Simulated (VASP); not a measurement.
Wanted: the native input for a VASP 6.6.1 run.

```yaml
Task: single point
Functional: PBEsol
Potentials_or_basis: VASP PAW PBE potentials, release 64 (Ti_sv)
Cutoff: 500 eV
k_mesh: 9 × 9 × 5
Occupations: methfessel-paxton, width 0.05 eV
Spin: no spin polarisation
Dipole_correction: no
Further_INCAR_settings: ALGO = Normal; EDIFF = 1e-06; NBANDS = 19
```

The structure of Ti lies in POSCAR:

```
Ti
1.0
    2.8969880472      0.0000000000      0.0000000000
   -1.4484940236      2.5088652433      0.0000000000
    0.0000000000      0.0000000000      4.5958996817
Ti
2
Direct
    0.3333333333      0.6666666667      0.2500000000
    0.6666666667      0.3333333333      0.7500000000
```

These files were run (other wordings do the same):

INCAR

```
SYSTEM = Ti
PREC = Accurate
ENCUT = 500
EDIFF = 1E-6
ISMEAR = 1
SIGMA = 0.05
LREAL = .FALSE.
LASPH = .TRUE.
NELM = 120
ALGO = Normal
ISIF = 2
LWAVE = .FALSE.
LCHARG = .FALSE.
GGA = PS
NBANDS = 19
GGA_COMPAT = .FALSE.
```

KPOINTS

```
Automatic mesh
0
G
  9 9 5
  0 0 0
```

Potentials or basis: VASP PAW PBE potentials, release 64 (Ti_sv).

Command:

```bash
$ cat potpaw_PBE.64/Ti_sv/POTCAR > POTCAR
$ mpirun -np 1 vasp_std > vasp.out
```

Results of the run:

```json
{
  "Pressure": "-0.3 GPa",
  "Band gap on the k mesh": "zero (bands 12 and 13 overlap by 1.09 eV)"
}
```

Caveat: the PAW data sets were made with another functional, which shifts forces and pressure a little.

It took 18 s on 1 thread of Intel Xeon 8481C, with other jobs on the host, peak memory 0.16 GiB.
